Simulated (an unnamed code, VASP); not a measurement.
SrAgI3 in VASP and in the unnamed code

```
CELL_PARAMETERS angstrom
6.98514 0.00000 0.00000
-3.49257 6.04931 0.00000
0.00000 0.00000 6.37884
ATOMIC_POSITIONS crystal
Sr 0.00000 0.00000 0.50000
Ag 0.00000 0.00000 0.00000
I 0.50000 0.00000 0.50000
I 0.00000 0.50000 0.50000
I 0.50000 0.50000 0.50000
```

Alike in both runs: functional PBE; k mesh 6 × 6 × 6; occupations gaussian, width 0.1 eV; no spin polarisation.

The unnamed code relaxed the structure, and its values are those at the end. VASP's run is a single point on that final structure, the one shown.

```csv
,VASP,unnamed code
version,VASP 6.6.1,unnamed code
potentials or method,"VASP PAW PBE potentials, release 64 (Sr_sv, Ag, I)","scalar-relativistic, plane waves, PAW"
plane-wave cutoff (eV),520,420
valence electrons in the cell,42,80
```

```csv
,VASP,unnamed code,unnamed code less VASP
gap on the k mesh at the Fermi level (eV),none,none,-
pressure (GPa),0.0,0.0,-0.02
```

A gap of «none» marks a metal or a gap that the smearing closes. VASP's potentials hold 42 valence electrons a cell and the unnamed code's 80, so a difference there can come from the potentials and not from the codes. The unnamed code's warnings: xc potential rough in thin density.

Spin-orbit coupling is off throughout.

Time and hardware:

|  | VASP | unnamed code |
| --- | --- | --- |
| wall time | not given | 123 s |
| run on | 1 core | 1 thread |
| processor | Intel Xeon 6975P-C (Granite Rapids) | Intel Xeon Platinum 8259CL (Skylake/Cascade Lake) |
| launch command | `mpirun -np 1 vasp_std > vasp.out` | `dft run input.yaml --threads 1 --pin off --max-ram 2560MiB --backend cpu --events-out ev --progress --plain --runs-dir out` |

Each run was timed once on a shared host, so it is rough. The unnamed code's time covers its whole relaxation, of 5 steps. The unnamed code was a development build.
